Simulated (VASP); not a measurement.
# Sn2Ge (P-3m1) in VASP: settings compared

Aim: see how the results for Sn2Ge move with the level of theory and the settings. Levels: PBE, r2SCAN. Tasks: relaxation of cell and atoms, single point.

Everything below comes from runs of VASP 6.6.1. Logs are shortened: lines on timing, memory, paths and dates and some standing lists are left out, and cuts for length are marked.

## Step 1: The cell of the first run

It takes space group P-3m1 (No. 164, trigonal). Conventional cell: a = 4.333 Å, b = 4.333 Å, c = 10.613 Å, α = 90.00°, β = 90.00°, γ = 120.00°. Ge (site symmetry 3m) has 3 Sn at 2.65 Å and 1 Ge at 2.65 Å within 3.5 Å. Sn (site symmetry 3m) has 4 Sn at 2.65 Å within 3.5 Å. Within 3.5 Å of Sn (site symmetry 3m) lie 3 Ge at 2.65 Å and 1 Sn at 2.65 Å.

## Step 2: Relaxation of cell and atoms, PBE

INCAR reads:

```
PREC = Accurate ; ENCUT = 600
EDIFF = 1E-7 ; ISMEAR = -1
SIGMA = 0.02 ; LREAL = F
LASPH = T ; NELM = 60
ALGO = Normal ; ISIF = 3
LWAVE = F ; LCHARG = F
GGA = PE ; IBRION = 2
NSW = 80 ; EDIFFG = -0.005
```

KPOINTS reads:

```
regular mesh
0
Gamma
  6 6 2
```

POSCAR reads:

```
Sn2Ge
1.0
    4.3328751895      0.0000000000      0.0000000000
   -2.1664375947      3.7523799855      0.0000000000
    0.0000000000      0.0000000000     10.6133333333
Ge Sn
2 4
Direct
    0.0000000000      0.0000000000      0.8750000000
    0.0000000000      0.0000000000      0.1250000000
    0.6666666667      0.3333333333      0.5416666667
    0.3333333333      0.6666666667      0.2083333333
    0.6666666667      0.3333333333      0.7916666667
    0.3333333333      0.6666666667      0.4583333333
```

Potentials or basis: VASP PAW PBE potentials, release 64 (Ge_d, Sn_d).

Started as:

```sh
> cat potpaw_PBE.64/Ge_d/POTCAR potpaw_PBE.64/Sn_d/POTCAR > POTCAR
> mpirun -np 1 vasp_std > vasp.out
```

OUTCAR:

```text
PREC = Accurate
   ENCUT = 600
   EDIFF = 1E-7
   ISMEAR = -1
   LREAL = F
   LASPH = T
   NELM = 60
   ISIF = 3
   GGA = PE
   IBRION = 2
   NSW = 80
   EDIFFG = -0.005

 ion  position               nearest neighbor table
   1  0.000  0.000  0.875-   5 2.65   2 2.65   5 2.65   5 2.65
   2  0.000  0.000  0.125-   4 2.65   1 2.65   4 2.65   4 2.65
   3  0.667  0.333  0.542-   5 2.65   6 2.65   6 2.65   6 2.65
   4  0.333  0.667  0.208-   2 2.65   6 2.65   2 2.65   2 2.65
   5  0.667  0.333  0.792-   1 2.65   3 2.65   1 2.65   1 2.65
   6  0.333  0.667  0.458-   4 2.65   3 2.65   3 2.65   3 2.65

  LATTYP: Found a hexagonal cell.
 ALAT       =     4.3328751895
 C/A-ratio  =     2.4494897428

  Lattice vectors:

 A1 = (   4.3328751895,   0.0000000000,   0.0000000000)
 A2 = (  -2.1664375947,   3.7523799855,   0.0000000000)
 A3 = (   0.0000000000,   0.0000000000,  10.6133333333)

Analysis of symmetry for initial positions (statically):
=====================================================================
 Subroutine PRICEL returns:
 Original cell was already a primitive cell.

 Routine SETGRP: Setting up the symmetry group for a
 hexagonal supercell.

 Subroutine GETGRP returns: Found 12 space group operations
 (whereof 12 operations were pure point group operations)
 out of a pool of 24 trial point group operations.

The static configuration has the point symmetry D_3d.

Analysis of symmetry for dynamics (positions and initial velocities):
=====================================================================
 Subroutine PRICEL returns:
 Original cell was already a primitive cell.

 Routine SETGRP: Setting up the symmetry group for a
 hexagonal supercell.

 Subroutine GETGRP returns: Found 12 space group operations
 (whereof 12 operations were pure point group operations)
 out of a pool of 24 trial point group operations.

The dynamic configuration has the point symmetry D_3d.

 Subroutine INISYM returns: Found 12 space group operations
 (whereof 12 operations are pure point group operations),
 and found     1 'primitive' translations

----------------------------------------------------------------------------------------

                                     Primitive cell

  volume of cell :     172.5579

  direct lattice vectors                    reciprocal lattice vectors
     4.332875190  0.000000000  0.000000000     0.230793632  0.133248765  0.000000000
    -2.166437595  3.752379986  0.000000000     0.000000000  0.266497531  0.000000000
     0.000000000  0.000000000 10.613333333     0.000000000  0.000000000  0.094221106

  length of vectors
     4.332875190  4.332875189 10.613333333     0.266497531  0.266497531  0.094221106

  position of ions in fractional coordinates (direct lattice)
     0.000000000  0.000000000  0.875000000
     0.000000000  0.000000000  0.125000000
     0.666666667  0.333333333  0.541666667
     0.333333333  0.666666667  0.208333333
     0.666666667  0.333333333  0.791666667
     0.333333333  0.666666667  0.458333333

  ion indices of the primitive-cell ions
   primitive index   ion index
                 1           1
                 2           2
                 3           3
                 4           4
                 5           5
                 6           6

----------------------------------------------------------------------------------------

 KPOINTS: regular mesh

Automatic generation of k-mesh.
 Grid dimensions read from file:
 generate k-points for:    6    6    2

 Generating k-lattice:

  Cartesian coordinates                     Fractional coordinates (reciprocal lattice)
     0.038465605  0.022208128  0.000000000     0.166666667  0.000000000  0.000000000
     0.000000000  0.044416255  0.000000000     0.000000000  0.166666667  0.000000000
     0.000000000  0.000000000  0.047110553     0.000000000  0.000000000  0.500000000

  Length of vectors
     0.044416255  0.044416255  0.047110553

  Shift w.r.t. Gamma in fractional coordinates (k-lattice)
     0.000000000  0.000000000  0.000000000

 Subroutine IBZKPT returns following result:
 ===========================================

 Found     14 irreducible k-points:

 Following reciprocal coordinates:
            Coordinates               Weight
  0.000000  0.000000  0.000000      1.000000
  0.166667 -0.000000  0.000000      6.000000
  0.333333 -0.000000  0.000000      6.000000
  0.500000  0.000000  0.000000      3.000000
  0.166667  0.166667  0.000000      6.000000
  0.333333  0.166667  0.000000     12.000000
  0.333333  0.333333  0.000000      2.000000
  0.000000  0.000000  0.500000      1.000000
  0.166667 -0.000000  0.500000      6.000000
  0.333333 -0.000000  0.500000      6.000000
  0.500000  0.000000  0.500000      3.000000
  0.166667  0.166667  0.500000      6.000000
  0.333333  0.166667  0.500000     12.000000
  0.333333  0.333333  0.500000      2.000000
   k-points           NKPTS =     14   k-points in BZ     NKDIM =     14   number of bands    NBANDS=     50
   number of dos      NEDOS =    301   number of ions     NIONS =      6
   total plane-waves  NPLWV = 116640
   dimension x,y,z NGX =    36 NGY =   36 NGZ =   90
   dimension x,y,z NGXF=    72 NGYF=   72 NGZF=  180
   ions per type =               2   4
   NGX,Y,Z   is equivalent  to a cutoff of  13.81, 13.81, 14.10 a.u.
   NGXF,Y,Z  is equivalent  to a cutoff of  27.63, 27.63, 28.19 a.u.
 SYSTEM =  unknown system
   PREC   = accura    normal or accurate (medium, high low for compatibility)
   ISTART =      0    job   : 0-new  1-cont  2-samecut
   ICHARG =      2    charge: 1-file 2-atom 10-const
   ISPIN  =      1    spin polarized calculation?
   LNONCOLLINEAR =      F non collinear calculations
   LSORBIT =      F    spin-orbit coupling
   LASPH  =      T    aspherical Exc in radial PAW
   ENCUT  =  600.0 eV  44.10 Ry    6.64 a.u.   8.65  8.65 21.20*2*pi/ulx,y,z
   NELM   =     60;   NELMIN=  2; NELMDL= -5     # of ELM steps
   EDIFF  = 0.1E-06   stopping-criterion for ELM
   LREAL  =      F    real-space projection
   EDIFFG = -.5E-02   stopping-criterion for IOM
   NSW    =     80    number of steps for IOM
   IBRION =      2    ionic relax: 0-MD 1-quasi-New 2-CG
   NFREE  =      1    steps in history (QN), initial steepest desc. (CG)
   ISIF   =      3    stress and relaxation
   ISYM   =      2    0-nonsym 1-usesym 2-fastsym
   POTIM  = 0.5000    time-step for ionic-motion
   TEBEG  =    0.0;   TEEND  =   0.0 temperature during run
   PSTRESS=    0.0 pullay stress
   NELECT =      84.0000    total number of electrons
   NUPDOWN=      -1.0000    fix difference up-down
   EMIN   =  10.00;   EMAX   =-10.00  energy-range for DOS
   EFERMI =   0.00;   METHOD = LEGACY
   ISMEAR =    -1;   SIGMA  =   0.02  broadening in eV -4-tet -1-fermi 0-gaus
   EFERMI_NEDOS =   21; number of points for ismear=-14 and -15
   IALGO  =     38    algorithm
   IMIX   =      4    mixing-type and parameters
     AMIX     =   0.40;   BMIX     =  1.00
     AMIX_MAG =   1.60;   BMIX_MAG =  1.00
  volume/ion in A,a.u.               =      28.76       194.08
  Fermi-wavevector in a.u.,A,eV,Ry     =   1.287823  2.433633 22.565116  1.658489
  Thomas-Fermi vector in A             =   2.419814
   LORBIT       =      0    0 simple, 1 ext, 2 COOP (PROOUT), +10 PAW based schemes
   GGA     = PE    functional components
   LHFCALC =     F    Hartree Fock is set to
   AEXX    =    0.0000 exact exchange contribution
   IVDW    =     0    specifies the selected vdW correction
   LEPSILON=     F    determine dielectric tensor
   LRPA    =     F    only Hartree local field effects (RPA)
 conjugate gradient relaxation of ions
 non-spin polarized calculation
  energy-cutoff  :      600.00
  volume of cell :      172.56
 maximum number of plane-waves:      5792
 NGX is ok and might be reduce to    36
   NGX = 17   NGY = 17   NGZ = 43

--------------------------------------- Ionic step        1  -------------------------------------------

 number of electron      84.0000002 magnetization

 Free energy of the ion-electron system (eV)
  ---------------------------------------------------
  ext. energy  EPLUGINS =         0.00000000
  ---------------------------------------------------
  free energy    TOTEN  =       -23.38149511 eV

  energy without entropy =      -23.38089817  energy(sigma->0) =      -23.38119664

 E-fermi :   6.0376     XC(G=0):  -9.3908

 val. band max:        5.9992072361   @ k =   0.0000   0.0000   0.5000
 cond. band min:       6.1074342382   @ k =   0.5000   0.0000   0.5000
 fundamental gap:      0.1082270021
 Fermi energy:         6.0376233361

 k-point     1 :       0.0000    0.0000    0.0000
  band No.  band energies     occupation
      1     -18.6019      2.00000
      2     -18.5635      2.00000
      3     -18.5635      2.00000
      4     -18.5496      2.00000
      5     -18.5496      2.00000
      6     -18.5380      2.00000
[... 844 lines left out ...]
  FREE ENERGIE OF THE ION-ELECTRON SYSTEM (eV)
  ---------------------------------------------------
  free  energy   TOTEN  =       -23.9937962678 eV

  energy  without entropy=      -23.9930236941  energy(sigma->0) =      -23.99340998

[... ionic steps 4 to 15 ...]

--------------------------------------- Ionic step       16  -------------------------------------------

 number of electron      84.0000006 magnetization

------------------------ aborting loop because EDIFF is reached ----------------------------------------

  FORCE on cell =-STRESS in cart. coord.  units (eV):
  Direction    XX          YY          ZZ          XY          YZ          ZX
  --------------------------------------------------------------------------------------
  -------------------------------------------------------------------------------------
  Total        0.0612769      0.0612769     -0.0062408      0.0000000      0.0000000     -0.0000000
  in kB        0.5068648      0.5068648     -0.0516218      0.0000000      0.0000000     -0.0000000
  external PRESSURE =       0.3207026 kB  Pullay stress =       0.0000000 kB
[... 65 lines left out ...]
  energy  without entropy=      -24.1770367157  energy(sigma->0) =      -24.17798233

--------------------------------------- Ionic step       18  -------------------------------------------

 number of electron      84.0000004 magnetization

 Free energy of the ion-electron system (eV)
  ---------------------------------------------------
  ext. energy  EPLUGINS =         0.00000000
  ---------------------------------------------------
  free energy    TOTEN  =       -24.17895258 eV

  energy without entropy =      -24.17707349  energy(sigma->0) =      -24.17801304

 E-fermi :   4.6979     XC(G=0):  -8.8757

 val. band max:        4.5545966250   @ k =   0.1667  -0.0000   0.5000
 cond. band min:       4.7010479587   @ k =   0.0000   0.0000   0.5000
 fundamental gap:      0.1464513338
 Fermi energy:         4.6978573110

 k-point     1 :       0.0000    0.0000    0.0000
  band No.  band energies     occupation
      1     -19.8359      2.00000
      2     -19.7686      2.00000
      3     -19.7686      2.00000
      4     -19.7511      2.00000
      5     -19.7511      2.00000
      6     -19.7402      2.00000
[... 764 lines left out ...]
  FREE ENERGIE OF THE ION-ELECTRON SYSTEM (eV)
  ---------------------------------------------------
  free  energy   TOTEN  =       -24.1789525828 eV

  energy  without entropy=      -24.1770734947  energy(sigma->0) =      -24.17801304

 reached required accuracy - stopping structural energy minimisation
```

Run time: 24 min. Hardware: 1 thread of AMD EPYC 9R45 (Zen 5), shared host; peak memory 0.38 GiB.

Results:

* Free energy: -24.1790 eV
* Relaxed volume: 32.31 Å³/atom
* Relaxed cell: a = 4.510 Å, b = 4.510 Å, c = 11.006 Å, α = 90.00°, β = 90.00°, γ = 120.00°
* Space group after relaxing (to 0.1 Å): P-3m1 (No. 164)
* Energy gained by relaxing: 132.9 meV/atom
* Ionic steps: 18
* Pressure after relaxing: 0.0 GPa
* Largest force after relaxing: 0.004 eV/Å
* Band gap on the k mesh: zero (bands 42 and 43 overlap by 0.17 eV)

Forces on the atoms (eV/Å):
```
Ge   0.000  0.000  0.000
Ge   0.000  0.000  0.000
Sn   0.000  0.000  0.004
Sn   0.000  0.000 -0.001
Sn   0.000  0.000  0.001
Sn   0.000  0.000 -0.004
```

The path:
| step | energy change (eV) | largest force (eV/Å) | pressure (GPa) | volume (Å³) |
| --- | --- | --- | --- | --- |
| 1 | 0.0000 | 1.4637 | 7.31 | 172.56 |
| 2 | -0.5590 | 0.4419 | -2.17 | 207.45 |
| 3 | -0.6123 | 0.6218 | -0.56 | 198.14 |
| 4 | -0.6869 | 0.5733 | -0.43 | 196.83 |
| 5 | -0.7554 | 0.4209 | 0.19 | 193.45 |
| 6 | -0.7592 | 0.4595 | 0.00 | 194.19 |
| 7 | -0.7889 | 0.2952 | 0.18 | 193.14 |
| 8 | -0.7903 | 0.2453 | 0.13 | 193.33 |
| 9 | -0.7958 | 0.0988 | -0.07 | 194.11 |
| 10 | -0.7964 | 0.0382 | -0.15 | 194.48 |
| 11 | -0.7971 | 0.0080 | 0.07 | 193.43 |
| 12 | -0.7972 | 0.0125 | 0.03 | 193.59 |
| 13 | -0.7972 | 0.0111 | 0.05 | 193.55 |
| 14 | -0.7972 | 0.0120 | 0.04 | 193.57 |
| 15 | -0.7974 | 0.0113 | 0.04 | 193.65 |
| 16 | -0.7974 | 0.0148 | 0.03 | 193.69 |
| 17 | -0.7974 | 0.0095 | -0.03 | 194.00 |
| 18 | -0.7975 | 0.0036 | 0.00 | 193.87 |

Final structure:
```
Ge Sn
1.0
     4.51001    0.00000    0.00000
    -2.25501    3.90578    0.00000
     0.00000    0.00000   11.00585
Ge Sn
2 4
Direct
  0.00000 0.00000 0.88598
  0.00000 0.00000 0.11402
  0.66667 0.33333 0.54914
  0.33333 0.66667 0.18945
  0.66667 0.33333 0.81055
  0.33333 0.66667 0.45086
```

Levels at points of the mesh, in eV from the Fermi level:
| k point | band 39 | band 40 | band 41 | band 42 | band 43 | band 44 | band 45 | band 46 |
| --- | --- | --- | --- | --- | --- | --- | --- | --- |
| (0.00, 0.00, 0.00) | -0.51 | -0.51 | -0.42 | 0.17 | 0.29 | 0.29 | 0.80 | 2.44 |
| (0.50, 0.00, 0.00) | -2.32 | -2.17 | -1.39 | -1.26 | 0.85 | 1.01 | 1.38 | 1.58 |
| (0.00, 0.00, 0.50) | -0.38 | -0.27 | -0.27 | 0.00 | 0.00 | 0.40 | 1.13 | 2.94 |
| (0.50, 0.00, 0.50) | -2.30 | -1.78 | -0.94 | -0.89 | 0.01 | 0.87 | 1.52 | 2.41 |

Caveat: semilocal functionals underestimate gaps, and a narrow one can read as zero; spin-orbit coupling is left out, which moves the levels of the heavy elements.

[end of part 1 of 3]

The gap in the log of VASP goes by the Fermi energy; the results here count the filled bands.